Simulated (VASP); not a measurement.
Here is a VASP 6.6.1 calculation.

The input INCAR:

```
PREC     = Accurate       # precision mode
ENCUT    = 520            # plane-wave cutoff, eV
EDIFF    = 1E-6           # SCF threshold, eV
ISMEAR   = 0              # smearing method
SIGMA    = 0.05           # smearing width, eV
LREAL    = F              # projectors in reciprocal space
LASPH    = T              # aspherical terms in the spheres
NELM     = 100            # most SCF steps
ALGO     = Normal         # electronic algorithm
ISIF     = 2              # what is computed and relaxed
LWAVE    = F              # write WAVECAR
LCHARG   = T              # write CHGCAR
GGA      = CA             # functional
LELF     = T              # ELF
LVHAR    = T            
NBANDS   = 23             # bands
```

KPOINTS

```
regular mesh
0
Gamma
  6 6 6
```

Contents of POSCAR:

```
ThB
1.0
    2.0095697609     -5.3103599552      0.0000000000
    2.0095697609      5.3103599552      0.0000000000
    0.0000000000      0.0000000000      3.9603004637
Th B
2 2
Direct
    0.8547500000      0.1452500000      0.2500000000
    0.1452500000      0.8547500000      0.7500000000
    0.5640000000      0.4360000000      0.2500000000
    0.4360000000      0.5640000000      0.7500000000
```

Potentials or basis: VASP PAW LDA potentials, release 64 (Th, B).

Command:

```sh
$ cat potpaw_LDA.64/Th/POTCAR potpaw_LDA.64/B/POTCAR > POTCAR
$ mpirun -np 1 vasp_std > vasp.out
```

Q: Estimate the pressure.

A: -16.4 GPa.

Q: What does it give for the band gap on the k mesh?

A: Zero (bands 15 and 16 overlap by 1.31 eV).

Stress tensor (GPa, compression positive):
```
-13.80   0.00   0.00
  0.00 -13.44   0.00
  0.00   0.00 -22.07
```

Caveat: the stress differs along the axes, from -22 to -13 GPa; spin-orbit coupling is left out, which moves the levels of the heavy elements; forces of over 1 eV/Å act on the atoms, so gaps and moduli don't describe the material at rest.

Timing: the LDA single point behind this (4 atoms in its input) took 72 s (wall time) on one MPI rank of AMD EPYC 9R45 (Zen 5). The host was shared with other jobs.
